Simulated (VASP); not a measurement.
A run of VASP 6.6.1 is set up as follows.

File INCAR:

```
PREC = Accurate ; ENCUT = 520
EDIFF = 1E-8 ; ISMEAR = -1
SIGMA = 0.05 ; LREAL = False
LASPH = True ; NELM = 80
ALGO = Normal ; ISIF = 2
LWAVE = False ; LCHARG = False
GGA = PE ; LEFG = True
NBANDS = 17
```

Contents of KPOINTS:

```
regular mesh
0
Gamma
  11 11 11
```

Contents of POSCAR:

```
KLa
1.0
    1.8935674168     -1.0932516578      7.4291209337
    0.0000000000      2.1865033157      7.4291209337
   -1.8935674168     -1.0932516578      7.4291209337
K La
1 1
Direct
    0.0000000000      0.0000000000      0.0000000000
    0.5000000000      0.5000000000      0.5000000000
```

Potentials or basis: VASP PAW PBE potentials, release 64 (K_sv, La).

The run is started by

```console
$ cat potpaw_PBE.64/K_sv/POTCAR potpaw_PBE.64/La/POTCAR > POTCAR
$ mpirun -np 1 vasp_std > vasp.out
```

Q: Predict the pressure.

A: 0.0 GPa.

Q: What does it give for the band gap on the k mesh?

A: Zero (bands 10 and 11 overlap by 0.52 eV).

Electric field gradients, principal values (V/Å²):
```csv
atom,least,middle,greatest (by size)
1 K,11.963,11.963,-23.925
2 La,27.769,27.769,-55.538
```

Caveat: without QUAD_EFG the Cq values of the log hold for a quadrupole moment of 1 mb, not for the nuclei; spin-orbit coupling is left out, which moves the levels of the heavy elements.

Timing: the VASP run behind this (2 atoms in its input) took 12 min on one MPI rank of AMD EPYC 9R45 (Zen 5). The host was shared, so the time is rough.
